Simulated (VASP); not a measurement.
# Fe (P6_3/mmc) in VASP: notebook

Fe is run at these levels: PBE; tasks: relaxation of shape and atoms at fixed volume, relaxation of cell and atoms.

Program: VASP 6.6.1. These are calculated values, not measurements. Logs are shortened: lines on timing, memory, paths and dates and some standing lists are left out, and cuts for length are marked.

### Step 1. The cell of the first run

It takes space group P6_3/mmc (No. 194, hexagonal). The conventional cell has a = 2.383 Å, b = 2.383 Å, c = 3.773 Å, α = 90.00°, β = 90.00°, γ = 120.00°. Within 3.1 Å of Fe (site symmetry -6m2) lie 12 Fe at 2.34 to 2.38 Å.

This isn't the form of Fe at room conditions, which is bcc.

### Step 2. Relaxation of shape and atoms at fixed volume, PBE (9.28 Å³/atom)

INCAR

```
PREC = Accurate ; ENCUT = 600
EDIFF = 1E-6 ; ISMEAR = 0
SIGMA = 0.1 ; LREAL = False
LASPH = True ; NELM = 80
ALGO = Normal ; ISIF = 4
LWAVE = False ; LCHARG = False
GGA = PE ; IBRION = 2
NSW = 50 ; EDIFFG = -0.01
```

KPOINTS

```
Automatic mesh
0
Gamma
  21 21 12
```

POSCAR

```
Fe
1.0
    2.3832689365      0.0000000000      0.0000000000
   -1.1916344682      2.0639714431      0.0000000000
    0.0000000000      0.0000000000      3.7734156870
Fe
2
Direct
    0.3333333333      0.6666666667      0.2500000000
    0.6666666667      0.3333333333      0.7500000000
```

Potentials or basis: VASP PAW PBE potentials, release 64 (Fe).

On the command line:

```bash
$ cat potpaw_PBE.64/Fe/POTCAR > POTCAR
$ mpirun -np 1 vasp_std > vasp.out
```

OUTCAR:

```text
PREC = Accurate
   ENCUT = 600
   EDIFF = 1E-6
   ISMEAR = 0
   LREAL = False
   LASPH = True
   NELM = 80
   ISIF = 4
   GGA = PE
   IBRION = 2
   NSW = 50
   EDIFFG = -0.01

 ion  position               nearest neighbor table
   1  0.333  0.667  0.250-   2 2.34   2 2.34   2 2.34   2 2.34   2 2.34   2 2.34
   2  0.667  0.333  0.750-   1 2.34   1 2.34   1 2.34   1 2.34   1 2.34   1 2.34

  LATTYP: Found a hexagonal cell.
 ALAT       =     2.3832689365
 C/A-ratio  =     1.5832941173

  Lattice vectors:

 A1 = (   2.3832689365,   0.0000000000,   0.0000000000)
 A2 = (  -1.1916344682,   2.0639714431,   0.0000000000)
 A3 = (   0.0000000000,   0.0000000000,   3.7734156870)

Analysis of symmetry for initial positions (statically):
=====================================================================
 Subroutine PRICEL returns:
 Original cell was already a primitive cell.

 Routine SETGRP: Setting up the symmetry group for a
 hexagonal supercell.

 Subroutine GETGRP returns: Found 24 space group operations
 (whereof 12 operations were pure point group operations)
 out of a pool of 24 trial point group operations.

The static configuration has the point symmetry D_3d.
 The point group associated with its full space group is D_6h.

Analysis of symmetry for dynamics (positions and initial velocities):
=====================================================================
 Subroutine PRICEL returns:
 Original cell was already a primitive cell.

 Routine SETGRP: Setting up the symmetry group for a
 hexagonal supercell.

 Subroutine GETGRP returns: Found 24 space group operations
 (whereof 12 operations were pure point group operations)
 out of a pool of 24 trial point group operations.

The dynamic configuration has the point symmetry D_3d.
 The point group associated with its full space group is D_6h.

 Subroutine INISYM returns: Found 24 space group operations
 (whereof 12 operations are pure point group operations),
 and found     1 'primitive' translations

----------------------------------------------------------------------------------------

                                     Primitive cell

  volume of cell :      18.5614

  direct lattice vectors                    reciprocal lattice vectors
     2.383268936  0.000000000  0.000000000     0.419591757  0.242251414  0.000000000
    -1.191634468  2.063971443  0.000000000     0.000000000  0.484502827  0.000000000
     0.000000000  0.000000000  3.773415687     0.000000000  0.000000000  0.265011884

  length of vectors
     2.383268936  2.383268937  3.773415687     0.484502827  0.484502827  0.265011884

  position of ions in fractional coordinates (direct lattice)
     0.333333333  0.666666667  0.250000000
     0.666666667  0.333333333  0.750000000

  ion indices of the primitive-cell ions
   primitive index   ion index
                 1           1
                 2           2

----------------------------------------------------------------------------------------

 KPOINTS: Automatic mesh

Automatic generation of k-mesh.
 Grid dimensions read from file:
 generate k-points for:   21   21   12

 Generating k-lattice:

  Cartesian coordinates                     Fractional coordinates (reciprocal lattice)
     0.019980560  0.011535782  0.000000000     0.047619048  0.000000000  0.000000000
     0.000000000  0.023071563  0.000000000     0.000000000  0.047619048  0.000000000
     0.000000000  0.000000000  0.022084324     0.000000000  0.000000000  0.083333333

  Length of vectors
     0.023071563  0.023071563  0.022084324

  Shift w.r.t. Gamma in fractional coordinates (k-lattice)
     0.000000000  0.000000000  0.000000000

 Subroutine IBZKPT returns following result:
 ===========================================

 Found    336 irreducible k-points:

 Following reciprocal coordinates:
            Coordinates               Weight
  0.000000  0.000000  0.000000      1.000000
  0.047619  0.000000  0.000000      6.000000
  0.095238  0.000000  0.000000      6.000000
  0.142857  0.000000  0.000000      6.000000
  0.190476  0.000000  0.000000      6.000000
  0.238095  0.000000  0.000000      6.000000
[... 16 lines left out ...]
  0.142857  0.095238  0.000000     12.000000
  0.190476  0.095238  0.000000     12.000000
 [... further k-points ...]
   k-points           NKPTS =    336   k-points in BZ     NKDIM =    336   number of bands    NBANDS=     12
   number of dos      NEDOS =    301   number of ions     NIONS =      2
   total plane-waves  NPLWV =  12000
   dimension x,y,z NGX =    20 NGY =   20 NGZ =   30
   dimension x,y,z NGXF=    40 NGYF=   40 NGZF=   60
   ions per type =               2
   NGX,Y,Z   is equivalent  to a cutoff of  13.95, 13.95, 13.22 a.u.
   NGXF,Y,Z  is equivalent  to a cutoff of  27.90, 27.90, 26.43 a.u.
 SYSTEM =  unknown system
   PREC   = accura    normal or accurate (medium, high low for compatibility)
   ISTART =      0    job   : 0-new  1-cont  2-samecut
   ICHARG =      2    charge: 1-file 2-atom 10-const
   ISPIN  =      1    spin polarized calculation?
   LNONCOLLINEAR =      F non collinear calculations
   LSORBIT =      F    spin-orbit coupling
   LASPH  =      T    aspherical Exc in radial PAW
   ENCUT  =  600.0 eV  44.10 Ry    6.64 a.u.   4.76  4.76  7.54*2*pi/ulx,y,z
   NELM   =     80;   NELMIN=  2; NELMDL= -5     # of ELM steps
   EDIFF  = 0.1E-05   stopping-criterion for ELM
   LREAL  =      F    real-space projection
   EDIFFG = -.1E-01   stopping-criterion for IOM
   NSW    =     50    number of steps for IOM
   IBRION =      2    ionic relax: 0-MD 1-quasi-New 2-CG
   NFREE  =      1    steps in history (QN), initial steepest desc. (CG)
   ISIF   =      4    stress and relaxation
   ISYM   =      2    0-nonsym 1-usesym 2-fastsym
   POTIM  = 0.5000    time-step for ionic-motion
   TEBEG  =    0.0;   TEEND  =   0.0 temperature during run
   PSTRESS=    0.0 pullay stress
   NELECT =      16.0000    total number of electrons
   NUPDOWN=      -1.0000    fix difference up-down
   EMIN   =  10.00;   EMAX   =-10.00  energy-range for DOS
   EFERMI =   0.00;   METHOD = LEGACY
   ISMEAR =     0;   SIGMA  =   0.10  broadening in eV -4-tet -1-fermi 0-gaus
   EFERMI_NEDOS =   21; number of points for ismear=-14 and -15
   IALGO  =     38    algorithm
   IMIX   =      4    mixing-type and parameters
     AMIX     =   0.40;   BMIX     =  1.00
     AMIX_MAG =   1.60;   BMIX_MAG =  1.00
  volume/ion in A,a.u.               =       9.28        62.63
  Fermi-wavevector in a.u.,A,eV,Ry     =   1.558037  2.944263 33.027850  2.427479
  Thomas-Fermi vector in A             =   2.661600
   LORBIT       =      0    0 simple, 1 ext, 2 COOP (PROOUT), +10 PAW based schemes
   GGA     = PE    functional components
   LHFCALC =     F    Hartree Fock is set to
   AEXX    =    0.0000 exact exchange contribution
   IVDW    =     0    specifies the selected vdW correction
   LEPSILON=     F    determine dielectric tensor
   LRPA    =     F    only Hartree local field effects (RPA)
 conjugate gradient relaxation of ions
 non-spin polarized calculation
 Gauss-broadening in eV      SIGMA  =   0.10
  energy-cutoff  :      600.00
  volume of cell :       18.56
 maximum number of plane-waves:       640
 NGX is ok and might be reduce to    20
   NGX =  9   NGY =  9   NGZ = 15

 number of electron      16.0000002 magnetization

 Free energy of the ion-electron system (eV)
  ---------------------------------------------------
  ext. energy  EPLUGINS =         0.00000000
  ---------------------------------------------------
  free energy    TOTEN  =       -16.14372315 eV

  energy without entropy =      -16.13121950  energy(sigma->0) =      -16.13747133

 E-fermi :   8.0166     XC(G=0): -14.3481

 val. band max:        8.0156512494   @ k =   0.0952   0.0952   0.3333
 cond. band min:       8.0201746907   @ k =   0.2381   0.2381   0.1667
 fundamental gap:      0.0045234413
 Fermi energy:         8.0165533558

 k-point     1 :       0.0000    0.0000    0.0000
  band No.  band energies     occupation
      1      -1.4395      2.00000
      2       2.4972      2.00000
      3       6.1214      2.00000
      4       6.1214      2.00000
      5       6.2626      2.00000
      6       6.6579      2.00000
      7       6.6579      2.00000
      8       7.0600      2.00000
      9       7.0600      2.00000
     10       8.5927      0.00000
     11       8.8299      0.00000
     12       8.8299      0.00000

 k-point     2 :       0.0476    0.0000    0.0000
  band No.  band energies     occupation
      1      -1.3479      2.00000
      2       2.5585      2.00000
      3       5.9630      2.00000
      4       6.1759      2.00000
      5       6.3993      2.00000
      6       6.6292      2.00000
      7       6.7057      2.00000
      8       6.9967      2.00000
      9       7.0214      2.00000
     10       7.8476      1.98311
     11       8.8490      0.00000
     12       9.6851      0.00000

 k-point     3 :       0.0952    0.0000    0.0000
  band No.  band energies     occupation
      1      -1.0773      2.00000
      2       2.7329      2.00000
      3       5.7197      2.00000
      4       6.3366      2.00000
      5       6.5146      2.00000
      6       6.6245      2.00000
      7       6.6693      2.00000
      8       6.8462      2.00000
      9       6.9142      2.00000
     10       7.2814      2.00000
     11       8.8996      0.00000
     12      10.7215      0.00000

 k-point     4 :       0.1429    0.0000    0.0000
  band No.  band energies     occupation
      1      -0.6402      2.00000
      2       2.9885      2.00000
      3       5.4506      2.00000
      4       6.0322      2.00000
      5       6.4065      2.00000
      6       6.5948      2.00000
      7       6.7586      2.00000
      8       6.8420      2.00000
      9       7.0627      2.00000
     10       7.0709      2.00000
     11       8.9669      0.00000
     12      11.8215      0.00000

 k-point     5 :       0.1905    0.0000    0.0000
  band No.  band energies     occupation
      1      -0.0603      2.00000
      2       3.2627      2.00000
      3       5.1964      2.00000
      4       5.3835      2.00000
      5       6.2878      2.00000
      6       6.5768      2.00000
      7       6.9123      2.00000
      8       6.9357      2.00000
      9       7.1239      2.00000
     10       7.3653      2.00000
     11       9.0370      0.00000
     12      12.9747      0.00000
[... 228 lines left out ...]
      1       2.8974      2.00000
      2       3.1472      2.00000
      3       3.2871      2.00000
      4       5.7138      2.00000
      5       5.7694      2.00000
      6       6.2732      2.00000
      7       6.8116      2.00000
      8       8.9783      0.00000
      9       9.1722      0.00000
     10       9.2349      0.00000
     11      11.1260      0.00000
     12      13.4957      0.00000

 k-point    22 :       0.0952    0.0952    0.0000
  band No.  band energies     occupation
      1      -0.3844      2.00000
      2       3.1335      2.00000
      3       5.2897      2.00000
      4       5.7641      2.00000
      5       6.3788      2.00000
      6       6.5366      2.00000
      7       6.7761      2.00000
      8       6.8487      2.00000
      9       7.1033      2.00000
     10       7.2747      2.00000
     11       8.9804      0.00000
     12      12.3573      0.00000

 k-point    23 :       0.1429    0.0952    0.0000
  band No.  band energies     occupation
      1       0.1848      2.00000
      2       3.4011      2.00000
      3       5.0240      2.00000
      4       5.2130      2.00000
      5       6.2865      2.00000
      6       6.3343      2.00000
      7       7.0045      2.00000
      8       7.0407      2.00000
      9       7.1374      2.00000
     10       7.6268      2.00000
     11       9.0278      0.00000
     12      13.4142      0.00000

 k-point    24 :       0.1905    0.0952    0.0000
  band No.  band energies     occupation
      1       0.8582      2.00000
      2       3.6067      2.00000
      3       4.7012      2.00000
      4       4.8138      2.00000
      5       6.1528      2.00000
      6       6.2388      2.00000
      7       6.8711      2.00000
      8       7.2975      2.00000
      9       7.5542      2.00000
     10       8.0450      0.68708
     11       9.0732      0.00000
     12      14.5537      0.00000

 [... further k-points ...]

------------------------ aborting loop because EDIFF is reached ----------------------------------------

  FORCE on cell =-STRESS in cart. coord.  units (eV):
  Direction    XX          YY          ZZ          XY          YZ          ZX
  --------------------------------------------------------------------------------------
  -------------------------------------------------------------------------------------
  Total        3.7964514      3.7964514      3.8206652      0.0000000      0.0000000      0.0000000
  in kB      327.7004527    327.7004527    329.7905307      0.0000000      0.0000000      0.0000000
  external PRESSURE =     328.3971454 kB  Pullay stress =       0.0000000 kB

 VOLUME and BASIS-vectors are now :
 -----------------------------------------------------------------------------
  energy-cutoff  :      600.00
  volume of cell :       18.56
      direct lattice vectors                 reciprocal lattice vectors
     2.383268936  0.000000000  0.000000000     0.419591757  0.242251414  0.000000000
    -1.191634468  2.063971443  0.000000000     0.000000000  0.484502827  0.000000000
     0.000000000  0.000000000  3.773415687     0.000000000  0.000000000  0.265011884

 POSITION                                       TOTAL-FORCE (eV/Angst)
 -----------------------------------------------------------------------------------
     -0.00000      1.37598      0.94335        -0.000000      0.000000      0.000000
      1.19163      0.68799      2.83006         0.000000     -0.000000      0.000000
 -----------------------------------------------------------------------------------
    total drift:                                0.000000      0.000000     -0.000000

  FREE ENERGIE OF THE ION-ELECTRON SYSTEM (eV)
  ---------------------------------------------------
  free  energy   TOTEN  =       -16.1437231461 eV

  energy  without entropy=      -16.1312195043  energy(sigma->0) =      -16.13747133

 reached required accuracy - stopping structural energy minimisation
```

Wall time 64 s (1 thread of Intel Xeon 8259CL, shared host); peak memory 0.21 GiB.

What came out:

* Free energy: -16.1437 eV
* Pressure after relaxing: 32.8 GPa
* Band gap on the k mesh: zero (bands 8 and 9 overlap by 2.15 eV)

Final structure:
```
Fe
1.0
     2.38327    0.00000    0.00000
    -1.19163    2.06397    0.00000
     0.00000    0.00000    3.77342
Fe
2
Direct
  0.33333 0.66667 0.25000
  0.66667 0.33333 0.75000
```

Levels at points of the mesh, in eV from the Fermi level:
| k point | band 6 | band 7 | band 8 | band 9 | band 10 | band 11 |
| --- | --- | --- | --- | --- | --- | --- |
| (0.00, 0.00, 0.00) | -1.36 | -1.36 | -0.96 | -0.96 | 0.58 | 0.81 |
| (0.00, 0.00, 0.50) | -2.02 | -2.02 | -2.02 | 0.37 | 0.37 | 0.37 |

Caveat: the relaxation stopped at its first step, so nothing moved; the run has no spin polarisation.

(Continued in part 2 of 2.)
